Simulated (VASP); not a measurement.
# Au (Fm-3m) in VASP: notebook

Au is run at these levels: PBE; tasks: single point.

Everything below comes from runs of VASP 6.6.1. Logs are shortened: lines on timing, memory, paths and dates and some standing lists are left out, and cuts for length are marked.

## Step 1: The cell of the first run

The structure is cubic, space group Fm-3m (No. 225). The conventional cell has a = 3.440 Å, b = 3.440 Å, c = 3.440 Å, α = 90.00°, β = 90.00°, γ = 90.00°. Within 3.2 Å of Au (site symmetry m-3m) lie 12 Au at 2.43 Å.

## Step 2: Single point, PBE (10.17 Å³/atom)

Contents of INCAR:

```
SYSTEM = Au
ALGO     = Normal         ! electronic algorithm
EDIFF    = 1E-6           ! SCF threshold, eV
ENCUT    = 500            ! plane-wave cutoff, eV
GGA      = PE             ! functional
GGA_COMPAT= .False.      
ISIF     = 2              ! what is computed and relaxed
ISMEAR   = 0              ! smearing method
LASPH    = .True.         ! aspherical terms in the spheres
LCHARG   = .True.         ! write CHGCAR
LELF     = .True.         ! ELF
LREAL    = .False.        ! projectors in reciprocal space
LVHAR    = .True.       
LWAVE    = .False.        ! write WAVECAR
NBANDS   = 12             ! bands
NELM     = 120            ! most SCF steps
PREC     = Accurate       ! precision mode
SIGMA    = 0.05           ! smearing width, eV
```

Contents of KPOINTS:

```
k-points
0
Gamma
  22 22 22
  0 0 0
```

Contents of POSCAR:

```
Au
1.0
    0.0000000000      1.7197592046      1.7197592046
    1.7197592046      0.0000000000      1.7197592046
    1.7197592046      1.7197592046      0.0000000000
Au
1
Direct
    0.0000000000      0.0000000000      0.0000000000
```

Potentials or basis: VASP PAW PBE potentials, release 64 (Au).

On the command line:

```sh
> cat potpaw_PBE.64/Au/POTCAR > POTCAR
> mpirun -np 1 vasp_std > vasp.out
```

OUTCAR:

```text
SYSTEM = Au
   EDIFF = 1E-6
   ENCUT = 500
   GGA = PE
   ISIF = 2
   ISMEAR = 0
   LASPH = .True.
   LREAL = .False.
   NELM = 120
   PREC = Accurate

 ion  position               nearest neighbor table
   1  0.000  0.000  0.000-

  LATTYP: Found a face centered cubic cell.
 ALAT       =     3.4395184092

  Lattice vectors:

 A1 = (   0.0000000000,   1.7197592046,   1.7197592046)
 A2 = (   1.7197592046,   0.0000000000,   1.7197592046)
 A3 = (   1.7197592046,   1.7197592046,   0.0000000000)

Analysis of symmetry for initial positions (statically):
=====================================================================
 Subroutine PRICEL returns:
 Original cell was already a primitive cell.

 Routine SETGRP: Setting up the symmetry group for a
 face centered cubic supercell.

 Subroutine GETGRP returns: Found 48 space group operations
 (whereof 48 operations were pure point group operations)
 out of a pool of 48 trial point group operations.

The static configuration has the point symmetry O_h .

Analysis of symmetry for dynamics (positions and initial velocities):
=====================================================================
 Subroutine PRICEL returns:
 Original cell was already a primitive cell.

 Routine SETGRP: Setting up the symmetry group for a
 face centered cubic supercell.

 Subroutine GETGRP returns: Found 48 space group operations
 (whereof 48 operations were pure point group operations)
 out of a pool of 48 trial point group operations.

The dynamic configuration has the point symmetry O_h .

 Subroutine INISYM returns: Found 48 space group operations
 (whereof 48 operations are pure point group operations),
 and found     1 'primitive' translations

----------------------------------------------------------------------------------------

                                     Primitive cell

  volume of cell :      10.1726

  direct lattice vectors                    reciprocal lattice vectors
     0.000000000  1.719759205  1.719759205    -0.290738377  0.290738377  0.290738377
     1.719759205  0.000000000  1.719759205     0.290738377 -0.290738377  0.290738377
     1.719759205  1.719759205  0.000000000     0.290738377  0.290738377 -0.290738377

  length of vectors
     2.432106791  2.432106791  2.432106791     0.503573641  0.503573641  0.503573641

  position of ions in fractional coordinates (direct lattice)
     0.000000000  0.000000000  0.000000000

  ion indices of the primitive-cell ions
   primitive index   ion index
                 1           1

----------------------------------------------------------------------------------------

 KPOINTS: k-points

Automatic generation of k-mesh.
 Grid dimensions read from file:
 generate k-points for:   22   22   22

 Generating k-lattice:

  Cartesian coordinates                     Fractional coordinates (reciprocal lattice)
    -0.013215381  0.013215381  0.013215381     0.045454545  0.000000000  0.000000000
     0.013215381 -0.013215381  0.013215381     0.000000000  0.045454545  0.000000000
     0.013215381  0.013215381 -0.013215381     0.000000000  0.000000000  0.045454545

  Length of vectors
     0.022889711  0.022889711  0.022889711

  Shift w.r.t. Gamma in fractional coordinates (k-lattice)
     0.000000000  0.000000000  0.000000000

 Subroutine IBZKPT returns following result:
 ===========================================

 Found    328 irreducible k-points:

 Following reciprocal coordinates:
            Coordinates               Weight
  0.000000  0.000000  0.000000      1.000000
  0.045455  0.000000  0.000000      8.000000
  0.090909  0.000000  0.000000      8.000000
  0.136364  0.000000  0.000000      8.000000
  0.181818  0.000000  0.000000      8.000000
  0.227273  0.000000  0.000000      8.000000
[... 16 lines left out ...]
  0.500000  0.045455  0.000000     24.000000
 -0.454545  0.045455  0.000000     24.000000
 [... further k-points ...]
   k-points           NKPTS =    328   k-points in BZ     NKDIM =    328   number of bands    NBANDS=     12
   number of dos      NEDOS =    301   number of ions     NIONS =      1
   total plane-waves  NPLWV =   5832
   dimension x,y,z NGX =    18 NGY =   18 NGZ =   18
   dimension x,y,z NGXF=    36 NGYF=   36 NGZF=   36
   ions per type =               1
   NGX,Y,Z   is equivalent  to a cutoff of  12.30, 12.30, 12.30 a.u.
   NGXF,Y,Z  is equivalent  to a cutoff of  24.61, 24.61, 24.61 a.u.
 SYSTEM =  Au
   PREC   = accura    normal or accurate (medium, high low for compatibility)
   ISTART =      0    job   : 0-new  1-cont  2-samecut
   ICHARG =      2    charge: 1-file 2-atom 10-const
   ISPIN  =      1    spin polarized calculation?
   LNONCOLLINEAR =      F non collinear calculations
   LSORBIT =      F    spin-orbit coupling
   LASPH  =      T    aspherical Exc in radial PAW
   ENCUT  =  500.0 eV  36.75 Ry    6.06 a.u.   4.43  4.43  4.43*2*pi/ulx,y,z
   NELM   =    120;   NELMIN=  2; NELMDL= -5     # of ELM steps
   EDIFF  = 0.1E-05   stopping-criterion for ELM
   LREAL  =      F    real-space projection
   EDIFFG = 0.1E-04   stopping-criterion for IOM
   NSW    =      0    number of steps for IOM
   IBRION =     -1    ionic relax: 0-MD 1-quasi-New 2-CG
   NFREE  =      0    steps in history (QN), initial steepest desc. (CG)
   ISIF   =      2    stress and relaxation
   ISYM   =      2    0-nonsym 1-usesym 2-fastsym
   POTIM  = 0.5000    time-step for ionic-motion
   TEBEG  =    0.0;   TEEND  =   0.0 temperature during run
   PSTRESS=    0.0 pullay stress
   NELECT =      11.0000    total number of electrons
   NUPDOWN=      -1.0000    fix difference up-down
   EMIN   =  10.00;   EMAX   =-10.00  energy-range for DOS
   EFERMI =   0.00;   METHOD = LEGACY
   ISMEAR =     0;   SIGMA  =   0.05  broadening in eV -4-tet -1-fermi 0-gaus
   EFERMI_NEDOS =   21; number of points for ismear=-14 and -15
   IALGO  =     38    algorithm
   IMIX   =      4    mixing-type and parameters
     AMIX     =   0.40;   BMIX     =  1.00
     AMIX_MAG =   1.60;   BMIX_MAG =  1.00
  volume/ion in A,a.u.               =      10.17        68.65
  Fermi-wavevector in a.u.,A,eV,Ry     =   1.680331  3.175365 38.416201  2.823511
  Thomas-Fermi vector in A             =   2.764084
   LORBIT       =      0    0 simple, 1 ext, 2 COOP (PROOUT), +10 PAW based schemes
   GGA     = PE    functional components
   LHFCALC =     F    Hartree Fock is set to
   AEXX    =    0.0000 exact exchange contribution
   IVDW    =     0    specifies the selected vdW correction
   LEPSILON=     F    determine dielectric tensor
   LRPA    =     F    only Hartree local field effects (RPA)
 non-spin polarized calculation
 Gauss-broadening in eV      SIGMA  =   0.05
  energy-cutoff  :      500.00
  volume of cell :       10.17
 maximum number of plane-waves:       271
 NGX is ok and might be reduce to    18

 number of electron      11.0000000 magnetization

 Free energy of the ion-electron system (eV)
  ---------------------------------------------------
  ext. energy  EPLUGINS =         0.00000000
  ---------------------------------------------------
  free energy    TOTEN  =         2.03073859 eV

  energy without entropy =        2.03116084  energy(sigma->0) =        2.03094972

 E-fermi :  21.7242     XC(G=0): -15.9994

 val. band max:       21.7159121181   @ k =  -0.2727   0.2273   0.0909
 cond. band min:      21.7454410261   @ k =  -0.2727   0.2273   0.0455
 fundamental gap:      0.0295289080
 Fermi energy:        21.7242326588

 k-point     1 :       0.0000    0.0000    0.0000
  band No.  band energies     occupation
      1       4.2893      2.00000
      2      12.1924      2.00000
      3      12.1924      2.00000
      4      12.1924      2.00000
      5      15.8345      2.00000
      6      15.8345      2.00000
      7      32.9590      0.00000
      8      40.1965      0.00000
      9      40.1965      0.00000
     10      40.1965      0.00000
     11      47.1472      0.00000
     12      56.6919      0.00000

 k-point     2 :       0.0455    0.0000    0.0000
  band No.  band energies     occupation
      1       4.4122      2.00000
      2      12.1248      2.00000
      3      12.2469      2.00000
      4      12.2469      2.00000
      5      15.7946      2.00000
      6      15.7946      2.00000
      7      33.1825      0.00000
      8      39.6562      0.00000
      9      40.4112      0.00000
     10      40.4112      0.00000
     11      47.8518      0.00000
     12      56.6341      0.00000

 k-point     3 :       0.0909    0.0000    0.0000
  band No.  band energies     occupation
      1       4.7697      2.00000
      2      11.9461      2.00000
      3      12.3970      2.00000
      4      12.3970      2.00000
      5      15.6957      2.00000
      6      15.6957      2.00000
      7      33.8168      0.00000
      8      38.4622      0.00000
      9      41.0442      0.00000
     10      41.0442      0.00000
     11      49.4923      0.00000
     12      56.1444      0.00000

 k-point     4 :       0.1364    0.0000    0.0000
  band No.  band energies     occupation
      1       5.3239      2.00000
      2      11.7250      2.00000
      3      12.5975      2.00000
      4      12.5975      2.00000
      5      15.6014      2.00000
      6      15.6014      2.00000
      7      34.7146      0.00000
      8      37.1748      0.00000
      9      42.0643      0.00000
     10      42.0643      0.00000
     11      51.0521      0.00000
     12      54.6941      0.00000

 k-point     5 :       0.1818    0.0000    0.0000
  band No.  band energies     occupation
      1       5.9954      2.00000
      2      11.5755      2.00000
      3      12.7646      2.00000
      4      12.7646      2.00000
      5      15.6162      2.00000
      6      15.6162      2.00000
      7      35.0823      0.00000
      8      36.6285      0.00000
      9      43.4269      0.00000
     10      43.4269      0.00000
     11      50.0462      0.00000
     12      53.4917      0.00000
[... 228 lines left out ...]
      1       7.3099      2.00000
      2      12.0924      2.00000
      3      12.3294      2.00000
      4      14.9336      2.00000
      5      18.1842      2.00000
      6      18.2858      2.00000
      7      30.1880      0.00000
      8      34.1920      0.00000
      9      42.2855      0.00000
     10      43.2358      0.00000
     11      51.3092      0.00000
     12      51.7142      0.00000

 k-point    22 :       0.4545    0.0455    0.0000
  band No.  band energies     occupation
      1       7.2338      2.00000
      2      11.9654      2.00000
      3      12.1895      2.00000
      4      16.0136      2.00000
      5      18.6513      2.00000
      6      18.9789      2.00000
      7      28.9901      0.00000
      8      33.2867      0.00000
      9      41.3756      0.00000
     10      41.9337      0.00000
     11      53.5735      0.00000
     12      53.7689      0.00000

 k-point    23 :       0.5000    0.0455    0.0000
  band No.  band energies     occupation
      1       7.1921      2.00000
      2      11.9139      2.00000
      3      12.1133      2.00000
      4      16.6176      2.00000
      5      18.7507      2.00000
      6      19.5053      2.00000
      7      28.2423      0.00000
      8      32.9062      0.00000
      9      41.0894      0.00000
     10      41.1533      0.00000
     11      54.9767      0.00000
     12      55.3423      0.00000

 k-point    24 :      -0.4545    0.0455    0.0000
  band No.  band energies     occupation
      1       7.2020      2.00000
      2      11.9417      2.00000
      3      12.1106      2.00000
      4      16.5360      2.00000
      5      18.5515      2.00000
      6      19.5218      2.00000
      7      28.4108      0.00000
      8      32.9814      0.00000
      9      40.9988      0.00000
     10      41.4646      0.00000
     11      54.2888      0.00000
     12      55.4128      0.00000

 [... further k-points ...]

------------------------ aborting loop because EDIFF is reached ----------------------------------------

  FORCE on cell =-STRESS in cart. coord.  units (eV):
  Direction    XX          YY          ZZ          XY          YZ          ZX
  --------------------------------------------------------------------------------------
  -------------------------------------------------------------------------------------
  Total       25.0048864     25.0048864     25.0048864     -0.0000000      0.0000000     -0.0000000
  in kB     3938.2433157   3938.2433157   3938.2433157     -0.0000000      0.0000000     -0.0000000
  external PRESSURE =    3938.2433157 kB  Pullay stress =       0.0000000 kB

 VOLUME and BASIS-vectors are now :
 -----------------------------------------------------------------------------
  energy-cutoff  :      500.00
  volume of cell :       10.17
      direct lattice vectors                 reciprocal lattice vectors
     0.000000000  1.719759205  1.719759205    -0.290738377  0.290738377  0.290738377
     1.719759205  0.000000000  1.719759205     0.290738377 -0.290738377  0.290738377
     1.719759205  1.719759205  0.000000000     0.290738377  0.290738377 -0.290738377

 POSITION                                       TOTAL-FORCE (eV/Angst)
 -----------------------------------------------------------------------------------
      0.00000      0.00000      0.00000         0.000000      0.000000      0.000000
 -----------------------------------------------------------------------------------
    total drift:                                0.000000     -0.000000     -0.000000

  FREE ENERGIE OF THE ION-ELECTRON SYSTEM (eV)
  ---------------------------------------------------
  free  energy   TOTEN  =         2.0307385898 eV

  energy  without entropy=        2.0311608420  energy(sigma->0) =        2.03094972
```

Wall time 21 s (1 thread of Intel Xeon 8481C, shared host); peak memory 0.15 GiB.

Results:

* Free energy: 2.0307 eV
* Pressure: 393.8 GPa
* Band gap on the k mesh: zero (an odd number of electrons rules out a gap without spin polarisation)

Levels at points of the mesh, in eV from the Fermi level:
| k point | band 2 | band 3 | band 4 | band 5 | band 6 | band 7 | band 8 | band 9 | band 10 | band 11 |
| --- | --- | --- | --- | --- | --- | --- | --- | --- | --- | --- |
| (0.00, 0.00, 0.00) | -9.53 | -9.53 | -9.53 | -5.89 | -5.89 | 11.23 | 18.47 | 18.47 | 18.47 | 25.42 |
| (0.50, 0.00, 0.00) | -9.71 | -9.71 | -4.30 | -2.98 | -2.98 | 6.54 | 10.93 | 19.41 | 19.41 | 33.81 |
| (0.50, 0.50, 0.00) | -14.16 | -3.04 | -2.15 | -2.15 | -1.02 | 10.50 | 10.50 | 11.07 | 22.93 | 28.37 |

Caveat: the cell stands under pressure; spin-orbit coupling is left out, which moves the levels of the heavy elements.

## Step 3: Single point, PBE (17.46 Å³/atom)

This run uses another cell than the first one, of 17.46 Å³/atom.

Contents of INCAR:

```
SYSTEM = Au
PREC     = Accurate       ! precision mode
ENCUT    = 500            ! plane-wave cutoff, eV
EDIFF    = 1E-6           ! SCF threshold, eV
ISMEAR   = 0              ! smearing method
SIGMA    = 0.05           ! smearing width, eV
LREAL    = .FALSE.        ! projectors in reciprocal space
LASPH    = .TRUE.         ! aspherical terms in the spheres
NELM     = 120            ! most SCF steps
ALGO     = Normal         ! electronic algorithm
ISIF     = 2              ! what is computed and relaxed
LWAVE    = .FALSE.        ! write WAVECAR
LCHARG   = .FALSE.        ! write CHGCAR
GGA      = PE             ! functional
NBANDS   = 12             ! bands
GGA_COMPAT= .FALSE.
```

Contents of KPOINTS:

```
Automatic mesh
0
G
  22 22 22
  0 0 0
```

Contents of POSCAR:

```
Au
1.0
    0.0000000000      2.0591894318      2.0591894318
    2.0591894318      0.0000000000      2.0591894318
    2.0591894318      2.0591894318      0.0000000000
Au
1
Direct
    0.0000000000      0.0000000000      0.0000000000
```

Potentials or basis: VASP PAW PBE potentials, release 64 (Au).

On the command line:

```sh
> cat potpaw_PBE.64/Au/POTCAR > POTCAR
> mpirun -np 1 vasp_std > vasp.out
```

OUTCAR:

```text
SYSTEM = Au
   PREC = Accurate
   ENCUT = 500
   EDIFF = 1E-6
   ISMEAR = 0
   LREAL = .FALSE.
   LASPH = .TRUE.
   NELM = 120
   ISIF = 2
   GGA = PE

 ion  position               nearest neighbor table
   1  0.000  0.000  0.000-

  LATTYP: Found a face centered cubic cell.
 ALAT       =     4.1183788636

  Lattice vectors:

 A1 = (   0.0000000000,   2.0591894318,   2.0591894318)
 A2 = (   2.0591894318,   0.0000000000,   2.0591894318)
 A3 = (   2.0591894318,   2.0591894318,   0.0000000000)

[... 538 lines left out ...]
     12      33.6625      0.00000

 [... further k-points ...]

------------------------ aborting loop because EDIFF is reached ----------------------------------------

  FORCE on cell =-STRESS in cart. coord.  units (eV):
  Direction    XX          YY          ZZ          XY          YZ          ZX
  --------------------------------------------------------------------------------------
  -------------------------------------------------------------------------------------
  Total        0.4561813      0.4561813      0.4561813     -0.0000000      0.0000000      0.0000000
  in kB       41.8532518     41.8532518     41.8532518     -0.0000000      0.0000000      0.0000000
  external PRESSURE =      41.8532518 kB  Pullay stress =       0.0000000 kB

 VOLUME and BASIS-vectors are now :
 -----------------------------------------------------------------------------
  energy-cutoff  :      500.00
  volume of cell :       17.46
      direct lattice vectors                 reciprocal lattice vectors
     0.000000000  2.059189432  2.059189432    -0.242813989  0.242813989  0.242813989
     2.059189432  0.000000000  2.059189432     0.242813989 -0.242813989  0.242813989
     2.059189432  2.059189432  0.000000000     0.242813989  0.242813989 -0.242813989

 POSITION                                       TOTAL-FORCE (eV/Angst)
 -----------------------------------------------------------------------------------
      0.00000      0.00000      0.00000         0.000000      0.000000      0.000000
 -----------------------------------------------------------------------------------
    total drift:                               -0.000000      0.000000     -0.000000

  FREE ENERGIE OF THE ION-ELECTRON SYSTEM (eV)
  ---------------------------------------------------
  free  energy   TOTEN  =        -3.2152638503 eV

  energy  without entropy=       -3.2149654907  energy(sigma->0) =       -3.21511467
```

OSZICAR:

```text
N       E                     dE             d eps       ncg     rms          rms(c)
DAV:   1     0.477806833533E+02    0.47781E+02   -0.54462E+03  8208   0.784E+02
DAV:   2    -0.282469488823E+01   -0.50605E+02   -0.47365E+02  9312   0.181E+02
DAV:   3    -0.347806118162E+01   -0.65337E+00   -0.65255E+00  9436   0.200E+01
DAV:   4    -0.348023580593E+01   -0.21746E-02   -0.21745E-02  9572   0.134E+00
DAV:   5    -0.348025200723E+01   -0.16201E-04   -0.16202E-04  9676   0.110E-01    0.870E+00
DAV:   6    -0.323436776028E+01    0.24588E+00   -0.66936E-01  8576   0.660E+00    0.559E+00
DAV:   7    -0.321731046409E+01    0.17057E-01   -0.59171E-02  9408   0.198E+00    0.273E+00
DAV:   8    -0.321527546948E+01    0.20350E-02   -0.15919E-03  8724   0.336E-01    0.260E-01
DAV:   9    -0.321525825884E+01    0.17211E-04   -0.13841E-05  9584   0.324E-02    0.135E-02
DAV:  10    -0.321526390307E+01   -0.56442E-05   -0.27263E-06  9384   0.157E-02    0.254E-03
DAV:  11    -0.321526385028E+01    0.52794E-07   -0.69844E-08  5056   0.204E-03
   1 F= -.32152639E+01 E0= -.32151147E+01  d E =-.298360E-03
```

Run time: 72 s. Hardware: 1 thread of Intel Xeon 8481C, shared host; peak memory 0.19 GiB.

What came out:

```
Free energy            : -3.2153 eV
Pressure               : 4.2 GPa
Band gap on the k mesh : zero (an odd number of electrons rules out a gap without spin polarisation)
```

Caveat: the cell stands under pressure; spin-orbit coupling is left out, which moves the levels of the heavy elements.

(Part 1 of 2 ends here.)

The gap in the log of VASP goes by the Fermi energy; the results here count the filled bands.